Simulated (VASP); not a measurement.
# K3Re (Fm-3m) in VASP: further runs

K3Re is run at these levels: PBE; tasks: single point.

All numbers are computed with VASP 6.6.1; they aren't measurements. Logs are shortened: lines on timing, memory, paths and dates and some standing lists are left out, and cuts for length are marked.

### 1 The cell of the first run

Symmetry: Fm-3m, No. 225, cubic system. The conventional cell has a = 8.759 Å, b = 8.759 Å, c = 8.759 Å, α = 90.00°, β = 90.00°, γ = 90.00°. K (site symmetry -43m) has 10 K at 3.79 to 4.38 Å and 4 Re at 3.79 Å within 5.0 Å. K (site symmetry m-3m) has 8 K at 3.79 Å and 6 Re at 4.38 Å within 5.0 Å. Within 5.0 Å of Re (site symmetry m-3m) lie 14 K at 3.79 to 4.38 Å.

### 2 Single point, PBE

The input, INCAR:

```
  PREC = Accurate
  ENCUT = 600
  EDIFF = 1E-6
  ISMEAR = 1
  SIGMA = 0.15
  LREAL = False
  LASPH = True
  NELM = 120
  ALGO = Normal
  ISIF = 2
  LWAVE = False
  LCHARG = False
  GGA = PE
  NBANDS = 25
  GGA_COMPAT = False
```

The input, KPOINTS:

```
Automatic mesh
0
Gamma
  5 5 5
```

The input, POSCAR:

```
K3Re
1.0
    0.0000000000      4.3795008166      4.3795008166
    4.3795008166      0.0000000000      4.3795008166
    4.3795008166      4.3795008166      0.0000000000
K Re
3 1
Direct
    0.7500000000      0.7500000000      0.7500000000
    0.2500000000      0.2500000000      0.2500000000
    0.5000000000      0.5000000000      0.5000000000
    0.0000000000      0.0000000000      0.0000000000
```

Potentials or basis: VASP PAW PBE potentials, release 64 (K_sv, Re).

The run is started by

```console
> cat potpaw_PBE.64/K_sv/POTCAR potpaw_PBE.64/Re/POTCAR > POTCAR
> mpirun -np 1 vasp_std > vasp.out
```

OUTCAR:

```text
PREC = Accurate
   ENCUT = 600
   EDIFF = 1E-6
   ISMEAR = 1
   LREAL = False
   LASPH = True
   NELM = 120
   ISIF = 2
   GGA = PE

 ion  position               nearest neighbor table
   1  0.750  0.750  0.750-   3 3.79   3 3.79   3 3.79   3 3.79
   2  0.250  0.250  0.250-   3 3.79   3 3.79   3 3.79   3 3.79
   3  0.500  0.500  0.500-   2 3.79   2 3.79   2 3.79   1 3.79   2 3.79   1 3.79   1 3.79   1 3.79

   4  0.000  0.000  0.000-

  LATTYP: Found a face centered cubic cell.
 ALAT       =     8.7590016332

  Lattice vectors:

 A1 = (   0.0000000000,   4.3795008166,   4.3795008166)
 A2 = (   4.3795008166,   0.0000000000,   4.3795008166)
 A3 = (   4.3795008166,   4.3795008166,   0.0000000000)

Analysis of symmetry for initial positions (statically):
=====================================================================
 Subroutine PRICEL returns:
 Original cell was already a primitive cell.

 Routine SETGRP: Setting up the symmetry group for a
 face centered cubic supercell.

 Subroutine GETGRP returns: Found 48 space group operations
 (whereof 48 operations were pure point group operations)
 out of a pool of 48 trial point group operations.

The static configuration has the point symmetry O_h .

Analysis of symmetry for dynamics (positions and initial velocities):
=====================================================================
 Subroutine PRICEL returns:
 Original cell was already a primitive cell.

 Routine SETGRP: Setting up the symmetry group for a
 face centered cubic supercell.

 Subroutine GETGRP returns: Found 48 space group operations
 (whereof 48 operations were pure point group operations)
 out of a pool of 48 trial point group operations.

The dynamic configuration has the point symmetry O_h .

 Subroutine INISYM returns: Found 48 space group operations
 (whereof 48 operations are pure point group operations),
 and found     1 'primitive' translations

----------------------------------------------------------------------------------------

                                     Primitive cell

  volume of cell :     167.9979

  direct lattice vectors                    reciprocal lattice vectors
     0.000000000  4.379500817  4.379500817    -0.114168263  0.114168263  0.114168263
     4.379500817  0.000000000  4.379500817     0.114168263 -0.114168263  0.114168263
     4.379500817  4.379500817  0.000000000     0.114168263  0.114168263 -0.114168263

  length of vectors
     6.193549451  6.193549451  6.193549451     0.197745232  0.197745232  0.197745232

  position of ions in fractional coordinates (direct lattice)
     0.750000000  0.750000000  0.750000000
     0.250000000  0.250000000  0.250000000
     0.500000000  0.500000000  0.500000000
     0.000000000  0.000000000  0.000000000

  ion indices of the primitive-cell ions
   primitive index   ion index
                 1           1
                 2           2
                 3           3
                 4           4

----------------------------------------------------------------------------------------

 KPOINTS: Automatic mesh

Automatic generation of k-mesh.
 Grid dimensions read from file:
 generate k-points for:    5    5    5

 Generating k-lattice:

  Cartesian coordinates                     Fractional coordinates (reciprocal lattice)
    -0.022833653  0.022833653  0.022833653     0.200000000  0.000000000  0.000000000
     0.022833653 -0.022833653  0.022833653     0.000000000  0.200000000  0.000000000
     0.022833653  0.022833653 -0.022833653     0.000000000  0.000000000  0.200000000

  Length of vectors
     0.039549046  0.039549046  0.039549046

  Shift w.r.t. Gamma in fractional coordinates (k-lattice)
     0.000000000  0.000000000  0.000000000

 Subroutine IBZKPT returns following result:
 ===========================================

 Found     10 irreducible k-points:

 Following reciprocal coordinates:
            Coordinates               Weight
  0.000000  0.000000  0.000000      1.000000
  0.200000  0.000000  0.000000      8.000000
  0.400000  0.000000  0.000000      8.000000
  0.200000  0.200000  0.000000      6.000000
  0.400000  0.200000  0.000000     24.000000
 -0.400000  0.200000  0.000000     24.000000
 -0.200000  0.200000  0.000000     12.000000
  0.400000  0.400000  0.000000      6.000000
 -0.400000  0.400000  0.000000     12.000000
 -0.400000  0.400000  0.200000     24.000000
   k-points           NKPTS =     10   k-points in BZ     NKDIM =     10   number of bands    NBANDS=     25
   number of dos      NEDOS =    301   number of ions     NIONS =      4
   total plane-waves  NPLWV = 125000
   dimension x,y,z NGX =    50 NGY =   50 NGZ =   50
   dimension x,y,z NGXF=   100 NGYF=  100 NGZF=  100
   ions per type =               3   1
   NGX,Y,Z   is equivalent  to a cutoff of  13.42, 13.42, 13.42 a.u.
   NGXF,Y,Z  is equivalent  to a cutoff of  26.84, 26.84, 26.84 a.u.
 SYSTEM =  unknown system
   PREC   = accura    normal or accurate (medium, high low for compatibility)
   ISTART =      0    job   : 0-new  1-cont  2-samecut
   ICHARG =      2    charge: 1-file 2-atom 10-const
   ISPIN  =      1    spin polarized calculation?
   LNONCOLLINEAR =      F non collinear calculations
   LSORBIT =      F    spin-orbit coupling
   LASPH  =      T    aspherical Exc in radial PAW
   ENCUT  =  600.0 eV  44.10 Ry    6.64 a.u.  12.37 12.37 12.37*2*pi/ulx,y,z
   NELM   =    120;   NELMIN=  2; NELMDL= -5     # of ELM steps
   EDIFF  = 0.1E-05   stopping-criterion for ELM
   LREAL  =      F    real-space projection
   EDIFFG = 0.1E-04   stopping-criterion for IOM
   NSW    =      0    number of steps for IOM
   IBRION =     -1    ionic relax: 0-MD 1-quasi-New 2-CG
   NFREE  =      0    steps in history (QN), initial steepest desc. (CG)
   ISIF   =      2    stress and relaxation
   ISYM   =      2    0-nonsym 1-usesym 2-fastsym
   POTIM  = 0.5000    time-step for ionic-motion
   TEBEG  =    0.0;   TEEND  =   0.0 temperature during run
   PSTRESS=    0.0 pullay stress
   NELECT =      34.0000    total number of electrons
   NUPDOWN=      -1.0000    fix difference up-down
   EMIN   =  10.00;   EMAX   =-10.00  energy-range for DOS
   EFERMI =   0.00;   METHOD = LEGACY
   ISMEAR =     1;   SIGMA  =   0.15  broadening in eV -4-tet -1-fermi 0-gaus
   EFERMI_NEDOS =   21; number of points for ismear=-14 and -15
   IALGO  =     38    algorithm
   IMIX   =      4    mixing-type and parameters
     AMIX     =   0.40;   BMIX     =  1.00
     AMIX_MAG =   1.60;   BMIX_MAG =  1.00
  volume/ion in A,a.u.               =      42.00       283.43
  Fermi-wavevector in a.u.,A,eV,Ry     =   0.961169  1.816346 12.569692  0.923846
  Thomas-Fermi vector in A             =   2.090518
   LORBIT       =      0    0 simple, 1 ext, 2 COOP (PROOUT), +10 PAW based schemes
   GGA     = PE    functional components
   LHFCALC =     F    Hartree Fock is set to
   AEXX    =    0.0000 exact exchange contribution
   IVDW    =     0    specifies the selected vdW correction
   LEPSILON=     F    determine dielectric tensor
   LRPA    =     F    only Hartree local field effects (RPA)
 non-spin polarized calculation
 Methfessel and Paxton  Order N= 1 SIGMA  =   0.15
  energy-cutoff  :      600.00
  volume of cell :      168.00
 maximum number of plane-waves:      5654
 NGX is ok and might be reduce to    50

 number of electron      33.9999999 magnetization

 Free energy of the ion-electron system (eV)
  ---------------------------------------------------
  ext. energy  EPLUGINS =         0.00000000
  ---------------------------------------------------
  free energy    TOTEN  =        -8.37008536 eV

  energy without entropy =       -8.32641136  energy(sigma->0) =       -8.35552736

 E-fermi :   0.6165     XC(G=0):  -7.4160

 val. band max:        0.6067472074   @ k =  -0.4000   0.4000   0.2000
 cond. band min:       0.6178415126   @ k =   0.4000   0.4000   0.0000
 fundamental gap:      0.0110943052
 Fermi energy:         0.6164984247

 k-point     1 :       0.0000    0.0000    0.0000
  band No.  band energies     occupation
      1     -31.1015      2.00000
      2     -30.4104      2.00000
      3     -30.4008      2.00000
      4     -14.6098      2.00000
      5     -14.6098      2.00000
      6     -14.6098      2.00000
[... 17 lines left out ...]
     24       4.2545      0.00000
     25       4.4843      0.00000

 k-point     2 :       0.2000    0.0000    0.0000
  band No.  band energies     occupation
      1     -31.1012      2.00000
      2     -30.4097      2.00000
      3     -30.4019      2.00000
      4     -14.6123      2.00000
      5     -14.6123      2.00000
      6     -14.6111      2.00000
[... 17 lines left out ...]
     24       4.3172      0.00000
     25       4.5121      0.00000

 k-point     3 :       0.4000    0.0000    0.0000
  band No.  band energies     occupation
      1     -31.1007      2.00000
      2     -30.4075      2.00000
      3     -30.4045      2.00000
      4     -14.6163      2.00000
      5     -14.6163      2.00000
      6     -14.6125      2.00000
[... 17 lines left out ...]
     24       4.4502      0.00000
     25       4.5168      0.00000

 k-point     4 :       0.2000    0.2000    0.0000
  band No.  band energies     occupation
      1     -31.1011      2.00000
      2     -30.4095      2.00000
      3     -30.4021      2.00000
      4     -14.6155      2.00000
      5     -14.6155      2.00000
      6     -14.6069      2.00000
[... 17 lines left out ...]
     24       4.3332      0.00000
     25       4.6447      0.00000
[... 85 lines left out ...]
 k-point     8 :       0.4000    0.4000    0.0000
  band No.  band energies     occupation
      1     -31.1005      2.00000
      2     -30.4082      2.00000
      3     -30.4040      2.00000
      4     -14.6247      2.00000
      5     -14.6247      2.00000
      6     -14.6015      2.00000
[... 17 lines left out ...]
     24       4.5654      0.00000
     25       4.9801      0.00000

 k-point     9 :      -0.4000    0.4000    0.0000
  band No.  band energies     occupation
      1     -31.1004      2.00000
      2     -30.4073      2.00000
      3     -30.4051      2.00000
      4     -14.6243      2.00000
      5     -14.6235      2.00000
      6     -14.6048      2.00000
[... 17 lines left out ...]
     24       4.4131      0.00000
     25       5.1418      0.00000

 k-point    10 :      -0.4000    0.4000    0.2000
  band No.  band energies     occupation
      1     -31.1004      2.00000
      2     -30.4070      2.00000
      3     -30.4053      2.00000
      4     -14.6248      2.00000
      5     -14.6168      2.00000
      6     -14.6098      2.00000
[... 17 lines left out ...]
     24       4.3684      0.00000
     25       4.7822      0.00000

------------------------ aborting loop because EDIFF is reached ----------------------------------------

  FORCE on cell =-STRESS in cart. coord.  units (eV):
  Direction    XX          YY          ZZ          XY          YZ          ZX
  --------------------------------------------------------------------------------------
  -------------------------------------------------------------------------------------
  Total       -1.2563144     -1.2563144     -1.2563144     -0.0000000     -0.0000000     -0.0000000
  in kB      -11.9813320    -11.9813320    -11.9813320     -0.0000000     -0.0000000     -0.0000000
  external PRESSURE =     -11.9813320 kB  Pullay stress =       0.0000000 kB

 VOLUME and BASIS-vectors are now :
 -----------------------------------------------------------------------------
  energy-cutoff  :      600.00
  volume of cell :      168.00
      direct lattice vectors                 reciprocal lattice vectors
     0.000000000  4.379500817  4.379500817    -0.114168263  0.114168263  0.114168263
     4.379500817  0.000000000  4.379500817     0.114168263 -0.114168263  0.114168263
     4.379500817  4.379500817  0.000000000     0.114168263  0.114168263 -0.114168263

 POSITION                                       TOTAL-FORCE (eV/Angst)
 -----------------------------------------------------------------------------------
      6.56925      6.56925      6.56925        -0.000000     -0.000000     -0.000000
      2.18975      2.18975      2.18975         0.000000      0.000000      0.000000
      4.37950      4.37950      4.37950         0.000000      0.000000     -0.000000
      0.00000      0.00000      0.00000         0.000000      0.000000     -0.000000
 -----------------------------------------------------------------------------------
    total drift:                               -0.000000     -0.000000     -0.000000

  FREE ENERGIE OF THE ION-ELECTRON SYSTEM (eV)
  ---------------------------------------------------
  free  energy   TOTEN  =        -8.3700853648 eV

  energy  without entropy=       -8.3264113602  energy(sigma->0) =       -8.35552736
```

Wall time 82 s (1 thread of Intel Xeon 8481C, shared host); peak memory 0.35 GiB.

Results:

* Free energy: -8.3701 eV
* Pressure: -1.2 GPa
* Band gap on the k mesh: zero (bands 17 and 18 overlap by 0.11 eV)

Caveat: spin-orbit coupling is left out, which moves the levels of the heavy elements.

### 3 Single point, PBE

This run uses another cell than the first one, of 38.77 Å³/atom.

The input, INCAR:

```
PREC     = Accurate       # precision mode
ENCUT    = 600            # plane-wave cutoff, eV
EDIFF    = 1E-6           # SCF threshold, eV
ISMEAR   = 1              # smearing method
SIGMA    = 0.15           # smearing width, eV
LREAL    = F              # projectors in reciprocal space
LASPH    = T              # aspherical terms in the spheres
NELM     = 120            # most SCF steps
ALGO     = Normal         # electronic algorithm
ISIF     = 2              # what is computed and relaxed
LWAVE    = F              # write WAVECAR
LCHARG   = F              # write CHGCAR
GGA      = PE             # functional
NBANDS   = 25             # bands
GGA_COMPAT= F
```

KPOINTS is that of step 2.

The input, POSCAR:

```
K3Re
1.0
    0.0000000000      4.2641968294      4.2641968294
    4.2641968294      0.0000000000      4.2641968294
    4.2641968294      4.2641968294      0.0000000000
K Re
3 1
Direct
    0.7500000000      0.7500000000      0.7500000000
    0.2500000000      0.2500000000      0.2500000000
    0.5000000000      0.5000000000      0.5000000000
    0.0000000000      0.0000000000      0.0000000000
```

Potentials or basis: VASP PAW PBE potentials, release 64 (K_sv, Re).

The run is started by

```console
> cat potpaw_PBE.64/K_sv/POTCAR potpaw_PBE.64/Re/POTCAR > POTCAR
> mpirun -np 1 vasp_std > vasp.out
```

Wall time 64 s (1 thread of Intel Xeon 8481C, shared host); peak memory 0.33 GiB.

The run converged. Its results:

* Free energy: -8.4417 eV
* Pressure: -0.5 GPa
* Band gap on the k mesh: zero (bands 17 and 18 overlap by 0.11 eV)

Levels at points of the mesh, in eV from the Fermi level:
```tsv
k point	band 14	band 15	band 16	band 17	band 18	band 19	band 20	band 21
(0.00, 0.00, 0.00)	-0.23	-0.23	-0.08	-0.08	-0.08	2.00	2.00	2.00
```

Caveat: spin-orbit coupling is left out, which moves the levels of the heavy elements.

### 4 Single point, PBE

This run uses another cell than the first one, of 39.85 Å³/atom.

The input, INCAR:

```
SYSTEM = K3Re
  ALGO = Normal
  EDIFF = 1E-6
  ENCUT = 600
  GGA = PE
  GGA_COMPAT = .False.
  ISIF = 2
  ISMEAR = 1
  LASPH = .True.
  LCHARG = .True.
  LELF = .True.
  LREAL = .False.
  LVHAR = .True.
  LWAVE = .False.
  NBANDS = 25
  NELM = 120
  PREC = Accurate
  SIGMA = 0.15
```

The input, KPOINTS:

```
k-points
0
Gamma
  5 5 5
  0 0 0
```

The input, POSCAR:

```
K3Re
1.0
    0.0000000000      4.3033200866      4.3033200866
    4.3033200866      0.0000000000      4.3033200866
    4.3033200866      4.3033200866      0.0000000000
K Re
3 1
Direct
    0.7500000000      0.7500000000      0.7500000000
    0.2500000000      0.2500000000      0.2500000000
    0.5000000000      0.5000000000      0.5000000000
    0.0000000000      0.0000000000      0.0000000000
```

The run is started by

```console
> cat potpaw_PBE.64/K_sv/POTCAR potpaw_PBE.64/Re/POTCAR > POTCAR
> mpirun -np 1 vasp_std > vasp.out
```

Wall time 78 s (1 thread of Intel Xeon 8481C, shared host); peak memory 0.36 GiB.

The run converged. Its results:

* Free energy: -8.4238 eV
* Pressure: -0.8 GPa
* Band gap on the k mesh: zero (bands 17 and 18 overlap by 0.10 eV)

Levels at points of the mesh, in eV from the Fermi level:
| k point | band 13 | band 14 | band 15 | band 16 | band 17 | band 18 | band 19 | band 20 | band 21 | band 22 |
| --- | --- | --- | --- | --- | --- | --- | --- | --- | --- | --- |
| (0.00, 0.00, 0.00) | -3.23 | -0.21 | -0.21 | -0.08 | -0.08 | -0.08 | 1.99 | 1.99 | 1.99 | 3.31 |

Caveat: spin-orbit coupling is left out, which moves the levels of the heavy elements.

### 5 Single point, PBE

This run uses another cell than the first one, of 47.38 Å³/atom.

The input, INCAR:

```
PREC = Accurate
ENCUT = 600
EDIFF = 1E-6
ISMEAR = 1
SIGMA = 0.15
LREAL = False
LASPH = True
NELM = 120
ALGO = Normal
ISIF = 2
LWAVE = False
LCHARG = False
GGA = PE
NBANDS = 25
GGA_COMPAT = False
```

The input, KPOINTS:

```
regular mesh
0
Gamma
  5 5 5
```

The input, POSCAR:

```
K3Re
1.0
    0.0000000000      4.5591859067      4.5591859067
    4.5591859067      0.0000000000      4.5591859067
    4.5591859067      4.5591859067      0.0000000000
K Re
3 1
Direct
    0.7500000000      0.7500000000      0.7500000000
    0.2500000000      0.2500000000      0.2500000000
    0.5000000000      0.5000000000      0.5000000000
    0.0000000000      0.0000000000      0.0000000000
```

The run is started by

```console
> cat potpaw_PBE.64/K_sv/POTCAR potpaw_PBE.64/Re/POTCAR > POTCAR
> mpirun -np 1 vasp_std > vasp.out
```

It took 79 s on 1 thread of Intel Xeon 8481C, shared host; peak memory 0.41 GiB.

It converged, with:

```
Free energy            : -8.1642 eV
Pressure               : -1.8 GPa
Band gap on the k mesh : zero (bands 17 and 18 overlap by 0.11 eV)
```

Levels at points of the mesh, in eV from the Fermi level:
```
           k point  band 15  band 16  band 17  band 18  band 19  band 20
(0.00, 0.00, 0.00)    -0.12    -0.08    -0.08    -0.08     1.90     1.90
```

Caveat: spin-orbit coupling is left out, which moves the levels of the heavy elements.

### 6 Overview

```tsv
cell	gap on the mesh (eV)	pressure (GPa)
a = 6.194 Å, angles 60.0°, 4 atoms	none	-1.2
a = 6.030 Å, angles 60.0°, 4 atoms	none	-0.5
a = 6.086 Å, angles 60.0°, 4 atoms	none	-0.8
a = 6.448 Å, angles 60.0°, 4 atoms	none	-1.8
```

Alike in all rows: task single point; level PBE; potentials or basis VASP PAW PBE potentials, release 64 (K_sv, Re); no spin polarisation; k mesh 5 × 5 × 5; cutoff (eV) 600; smearing methfessel-paxton 0.15 eV.

Caveats: spin-orbit coupling is left out, which moves the levels of the heavy elements.

Absolute energies hang on the potentials; compare differences alone.

The gap in the log of VASP goes by the Fermi energy; the results here count the filled bands.